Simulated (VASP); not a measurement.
# GaH (P6_3/mmc) in VASP: single point with PBE

Aim: the single point of GaH with PBE.

Everything below comes from runs of VASP 6.6.1. Logs are shortened: lines on timing, memory, paths and dates and some standing lists are left out, and cuts for length are marked.

## 1. The cell of the first run

The structure is hexagonal, space group P6_3/mmc (No. 194). Conventional cell: a = 3.176 Å, b = 3.176 Å, c = 5.337 Å, α = 90.00°, β = 90.00°, γ = 120.00°. Within 3.0 Å of Ga (site symmetry -6m2) lie 6 H at 2.27 Å. Within 3.0 Å of H (site symmetry -3m) lie 6 Ga at 2.27 Å and 2 H at 2.67 Å.

The cell was generated, and may not be a known phase.

## 2. Single point, PBE

INCAR reads:

```
SYSTEM = GaH
ALGO = Normal
EDIFF = 1E-6
ENCUT = 500
GGA = PE
GGA_COMPAT = .False.
ISIF = 2
ISMEAR = 0
LASPH = .True.
LCHARG = .True.
LELF = .True.
LREAL = .False.
LVHAR = .True.
LWAVE = .False.
NBANDS = 22
NELM = 120
PREC = Accurate
SIGMA = 0.15
```

KPOINTS reads:

```
k-points
0
Gamma
  5 5 3
  0 0 0
```

POSCAR reads:

```
GaH
1.0
    3.1764199275      0.0000000026      0.0000000000
   -1.5882099660      2.7508603490      0.0000000000
    0.0000000000      0.0000000000      5.3374995237
Ga H
2 2
Direct
    0.3333333333      0.6666666667      0.2500000000
    0.6666666667      0.3333333333      0.7500000000
    0.0000000000      0.0000000000      0.0000000000
    0.0000000000      0.0000000000      0.5000000000
```

Potentials or basis: VASP PAW PBE potentials, release 64 (Ga_d, H).

Command:

```console
> cat potpaw_PBE.64/Ga_d/POTCAR potpaw_PBE.64/H/POTCAR > POTCAR
> mpirun -np 1 vasp_std > vasp.out
```

OUTCAR:

```text
SYSTEM = GaH
   EDIFF = 1E-6
   ENCUT = 500
   GGA = PE
   ISIF = 2
   ISMEAR = 0
   LASPH = .True.
   LREAL = .False.
   NELM = 120
   PREC = Accurate

 ion  position               nearest neighbor table
   1  0.333  0.667  0.250-
   2  0.667  0.333  0.750-
   3  0.000  0.000  0.000-
   4  0.000  0.000  0.500-

  LATTYP: Found a hexagonal cell.
 ALAT       =     3.1764199275
 C/A-ratio  =     1.6803507236

  Lattice vectors:

 A1 = (   3.1764199275,   0.0000000026,   0.0000000000)
 A2 = (  -1.5882099660,   2.7508603490,   0.0000000000)
 A3 = (   0.0000000000,   0.0000000000,   5.3374995237)

Analysis of symmetry for initial positions (statically):
=====================================================================
 Subroutine PRICEL returns:
 Original cell was already a primitive cell.

 Routine SETGRP: Setting up the symmetry group for a
 hexagonal supercell.

 Subroutine GETGRP returns: Found 24 space group operations
 (whereof 12 operations were pure point group operations)
 out of a pool of 24 trial point group operations.

The static configuration has the point symmetry D_3d.
 The point group associated with its full space group is D_6h.

Analysis of symmetry for dynamics (positions and initial velocities):
=====================================================================
 Subroutine PRICEL returns:
 Original cell was already a primitive cell.

 Routine SETGRP: Setting up the symmetry group for a
 hexagonal supercell.

 Subroutine GETGRP returns: Found 24 space group operations
 (whereof 12 operations were pure point group operations)
 out of a pool of 24 trial point group operations.

The dynamic configuration has the point symmetry D_3d.
 The point group associated with its full space group is D_6h.

 Subroutine INISYM returns: Found 24 space group operations
 (whereof 12 operations are pure point group operations),
 and found     1 'primitive' translations

----------------------------------------------------------------------------------------

                                     Primitive cell

  volume of cell :      46.6385

  direct lattice vectors                    reciprocal lattice vectors
     3.176419928  0.000000003  0.000000000     0.314819836  0.181761317  0.000000000
    -1.588209966  2.750860349  0.000000000    -0.000000000  0.363522634  0.000000000
     0.000000000  0.000000000  5.337499524     0.000000000  0.000000000  0.187353647

  length of vectors
     3.176419928  3.176419927  5.337499524     0.363522634  0.363522634  0.187353647

  position of ions in fractional coordinates (direct lattice)
     0.333333333  0.666666667  0.250000000
     0.666666667  0.333333333  0.750000000
     0.000000000  0.000000000  0.000000000
     0.000000000  0.000000000  0.500000000

  ion indices of the primitive-cell ions
   primitive index   ion index
                 1           1
                 2           2
                 3           3
                 4           4

----------------------------------------------------------------------------------------

 KPOINTS: k-points

Automatic generation of k-mesh.
 Grid dimensions read from file:
 generate k-points for:    5    5    3

 Generating k-lattice:

  Cartesian coordinates                     Fractional coordinates (reciprocal lattice)
     0.062963967  0.036352263  0.000000000     0.200000000  0.000000000  0.000000000
    -0.000000000  0.072704527  0.000000000     0.000000000  0.200000000  0.000000000
     0.000000000  0.000000000  0.062451216     0.000000000  0.000000000  0.333333333

  Length of vectors
     0.072704527  0.072704527  0.062451216

  Shift w.r.t. Gamma in fractional coordinates (k-lattice)
     0.000000000  0.000000000  0.000000000

 Subroutine IBZKPT returns following result:
 ===========================================

 Found     10 irreducible k-points:

 Following reciprocal coordinates:
            Coordinates               Weight
  0.000000  0.000000  0.000000      1.000000
  0.200000  0.000000  0.000000      6.000000
  0.400000  0.000000  0.000000      6.000000
  0.200000  0.200000  0.000000      6.000000
  0.400000  0.200000  0.000000      6.000000
  0.000000  0.000000  0.333333      2.000000
  0.200000  0.000000  0.333333     12.000000
  0.400000  0.000000  0.333333     12.000000
  0.200000  0.200000  0.333333     12.000000
  0.400000  0.200000  0.333333     12.000000
   k-points           NKPTS =     10   k-points in BZ     NKDIM =     10   number of bands    NBANDS=     22
   number of dos      NEDOS =    301   number of ions     NIONS =      4
   total plane-waves  NPLWV =  23040
   dimension x,y,z NGX =    24 NGY =   24 NGZ =   40
   dimension x,y,z NGXF=    48 NGYF=   48 NGZF=   80
   ions per type =               2   2
   NGX,Y,Z   is equivalent  to a cutoff of  12.56, 12.56, 12.46 a.u.
   NGXF,Y,Z  is equivalent  to a cutoff of  25.12, 25.12, 24.92 a.u.
 SYSTEM =  GaH
   PREC   = accura    normal or accurate (medium, high low for compatibility)
   ISTART =      0    job   : 0-new  1-cont  2-samecut
   ICHARG =      2    charge: 1-file 2-atom 10-const
   ISPIN  =      1    spin polarized calculation?
   LNONCOLLINEAR =      F non collinear calculations
   LSORBIT =      F    spin-orbit coupling
   LASPH  =      T    aspherical Exc in radial PAW
   ENCUT  =  500.0 eV  36.75 Ry    6.06 a.u.   5.79  5.79  9.73*2*pi/ulx,y,z
   NELM   =    120;   NELMIN=  2; NELMDL= -5     # of ELM steps
   EDIFF  = 0.1E-05   stopping-criterion for ELM
   LREAL  =      F    real-space projection
   EDIFFG = 0.1E-04   stopping-criterion for IOM
   NSW    =      0    number of steps for IOM
   IBRION =     -1    ionic relax: 0-MD 1-quasi-New 2-CG
   NFREE  =      0    steps in history (QN), initial steepest desc. (CG)
   ISIF   =      2    stress and relaxation
   ISYM   =      2    0-nonsym 1-usesym 2-fastsym
   POTIM  = 0.5000    time-step for ionic-motion
   TEBEG  =    0.0;   TEEND  =   0.0 temperature during run
   PSTRESS=    0.0 pullay stress
   NELECT =      28.0000    total number of electrons
   NUPDOWN=      -1.0000    fix difference up-down
   EMIN   =  10.00;   EMAX   =-10.00  energy-range for DOS
   EFERMI =   0.00;   METHOD = LEGACY
   ISMEAR =     0;   SIGMA  =   0.15  broadening in eV -4-tet -1-fermi 0-gaus
   EFERMI_NEDOS =   21; number of points for ismear=-14 and -15
   IALGO  =     38    algorithm
   IMIX   =      4    mixing-type and parameters
     AMIX     =   0.40;   BMIX     =  1.00
     AMIX_MAG =   1.60;   BMIX_MAG =  1.00
  volume/ion in A,a.u.               =      11.66        78.68
  Fermi-wavevector in a.u.,A,eV,Ry     =   1.381061  2.609826 25.950779  1.907328
  Thomas-Fermi vector in A             =   2.505880
   LORBIT       =      0    0 simple, 1 ext, 2 COOP (PROOUT), +10 PAW based schemes
   GGA     = PE    functional components
   LHFCALC =     F    Hartree Fock is set to
   AEXX    =    0.0000 exact exchange contribution
   IVDW    =     0    specifies the selected vdW correction
   LEPSILON=     F    determine dielectric tensor
   LRPA    =     F    only Hartree local field effects (RPA)
 non-spin polarized calculation
 Gauss-broadening in eV      SIGMA  =   0.15
  energy-cutoff  :      500.00
  volume of cell :       46.64
 maximum number of plane-waves:      1191
 NGX is ok and might be reduce to    24

 number of electron      27.9999992 magnetization

 Free energy of the ion-electron system (eV)
  ---------------------------------------------------
  ext. energy  EPLUGINS =         0.00000000
  ---------------------------------------------------
  free energy    TOTEN  =       -10.74265744 eV

  energy without entropy =      -10.73203425  energy(sigma->0) =      -10.73734584

 E-fermi :   4.8260     XC(G=0): -10.6900

 val. band max:        4.7738274925   @ k =   0.4000   0.2000   0.0000
 cond. band min:       5.1729502207   @ k =   0.4000   0.2000   0.0000
 fundamental gap:      0.3991227281
 Fermi energy:         4.8259941042

 k-point     1 :       0.0000    0.0000    0.0000
  band No.  band energies     occupation
      1     -10.2215      2.00000
      2     -10.1983      2.00000
      3     -10.1734      2.00000
      4     -10.1734      2.00000
      5     -10.1592      2.00000
      6     -10.1592      2.00000
[... 14 lines left out ...]
     21      16.7123      0.00000
     22      17.2780      0.00000

 k-point     2 :       0.2000    0.0000    0.0000
  band No.  band energies     occupation
      1     -10.2265      2.00000
      2     -10.1791      2.00000
      3     -10.1740      2.00000
      4     -10.1714      2.00000
      5     -10.1514      2.00000
      6     -10.1426      2.00000
[... 14 lines left out ...]
     21      16.1108      0.00000
     22      17.2049      0.00000

 k-point     3 :       0.4000    0.0000    0.0000
  band No.  band energies     occupation
      1     -10.2760      2.00000
      2     -10.2568      2.00000
      3     -10.2007      2.00000
      4     -10.1764      2.00000
      5     -10.1380      2.00000
      6     -10.1302      2.00000
[... 14 lines left out ...]
     21      16.2800      0.00000
     22      16.6094      0.00000

 k-point     4 :       0.2000    0.2000    0.0000
  band No.  band energies     occupation
      1     -10.2352      2.00000
      2     -10.2138      2.00000
      3     -10.1949      2.00000
      4     -10.1767      2.00000
      5     -10.1414      2.00000
      6     -10.1268      2.00000
[... 14 lines left out ...]
     21      17.4862      0.00000
     22      17.5814      0.00000

 k-point     5 :       0.4000    0.2000    0.0000
  band No.  band energies     occupation
      1     -10.2773      2.00000
      2     -10.2288      2.00000
      3     -10.1748      2.00000
      4     -10.1617      2.00000
      5     -10.1471      2.00000
      6     -10.1243      2.00000
[... 14 lines left out ...]
     21      18.7269      0.00000
     22      19.6988      0.00000

 k-point     6 :       0.0000    0.0000    0.3333
  band No.  band energies     occupation
      1     -10.2129      2.00000
      2     -10.2009      2.00000
      3     -10.1801      2.00000
      4     -10.1801      2.00000
      5     -10.1702      2.00000
      6     -10.1702      2.00000
[... 14 lines left out ...]
     21      17.1792      0.00000
     22      17.2172      0.00000

 k-point     7 :       0.2000    0.0000    0.3333
  band No.  band energies     occupation
      1     -10.2207      2.00000
      2     -10.1997      2.00000
      3     -10.1890      2.00000
      4     -10.1726      2.00000
      5     -10.1482      2.00000
      6     -10.1290      2.00000
[... 14 lines left out ...]
     21      16.6002      0.00000
     22      18.3578      0.00000

 k-point     8 :       0.4000    0.0000    0.3333
  band No.  band energies     occupation
      1     -10.2664      2.00000
      2     -10.2498      2.00000
      3     -10.2200      2.00000
      4     -10.2000      2.00000
      5     -10.1481      2.00000
      6     -10.0902      2.00000
[... 14 lines left out ...]
     21      13.7081      0.00000
     22      16.1453      0.00000

 k-point     9 :       0.2000    0.2000    0.3333
  band No.  band energies     occupation
      1     -10.2353      2.00000
      2     -10.2163      2.00000
      3     -10.1961      2.00000
      4     -10.1643      2.00000
      5     -10.1598      2.00000
      6     -10.1254      2.00000
[... 14 lines left out ...]
     21      15.8509      0.00000
     22      17.9032      0.00000

 k-point    10 :       0.4000    0.2000    0.3333
  band No.  band energies     occupation
      1     -10.2536      2.00000
      2     -10.2138      2.00000
      3     -10.2021      2.00000
      4     -10.1899      2.00000
      5     -10.1610      2.00000
      6     -10.1090      2.00000
[... 14 lines left out ...]
     21      15.8107      0.00000
     22      16.4671      0.00000

------------------------ aborting loop because EDIFF is reached ----------------------------------------

  FORCE on cell =-STRESS in cart. coord.  units (eV):
  Direction    XX          YY          ZZ          XY          YZ          ZX
  --------------------------------------------------------------------------------------
  -------------------------------------------------------------------------------------
  Total        0.1830751      0.1830751     -0.1330861      0.0000000     -0.0000000      0.0000000
  in kB        6.2892033      6.2892033     -4.5719222      0.0000000     -0.0000000      0.0000000
  external PRESSURE =       2.6688282 kB  Pullay stress =       0.0000000 kB

 VOLUME and BASIS-vectors are now :
 -----------------------------------------------------------------------------
  energy-cutoff  :      500.00
  volume of cell :       46.64
      direct lattice vectors                 reciprocal lattice vectors
     3.176419928  0.000000003  0.000000000     0.314819836  0.181761317  0.000000000
    -1.588209966  2.750860349  0.000000000    -0.000000000  0.363522634  0.000000000
     0.000000000  0.000000000  5.337499524     0.000000000  0.000000000  0.187353647

 POSITION                                       TOTAL-FORCE (eV/Angst)
 -----------------------------------------------------------------------------------
     -0.00000      1.83391      1.33437        -0.000000      0.000000      0.000000
      1.58821      0.91695      4.00312         0.000000      0.000000      0.000000
      0.00000      0.00000      0.00000         0.000000     -0.000000      0.000000
      0.00000      0.00000      2.66875         0.000000     -0.000000      0.000000
 -----------------------------------------------------------------------------------
    total drift:                                0.000000     -0.000000      0.000000

  FREE ENERGIE OF THE ION-ELECTRON SYSTEM (eV)
  ---------------------------------------------------
  free  energy   TOTEN  =       -10.7426574374 eV

  energy  without entropy=      -10.7320342478  energy(sigma->0) =      -10.73734584
```

Run time: 18 s. Hardware: 1 thread of Intel Xeon 8259CL, shared host; peak memory 0.16 GiB.

Results:

- Free energy: -10.7427 eV
- Pressure: 0.3 GPa
- Band gap on the k mesh: zero (bands 14 and 15 overlap by 4.86 eV)

Stress tensor (GPa, compression positive):
```
 0.63  0.00  0.00
 0.00  0.63  0.00
 0.00  0.00 -0.46
```

Levels at points of the mesh, in eV from the Fermi level:
```
           k point  band 12  band 13  band 14  band 15  band 16  band 17
(0.00, 0.00, 0.00)    -6.71    -5.85     4.08     7.64     7.80     7.80
```

Caveat: the k points lie up to 0.46 Å⁻¹ apart, too coarse for converged energies and pressures of a metal.

The gap in the log of VASP goes by the Fermi energy; the results here count the filled bands.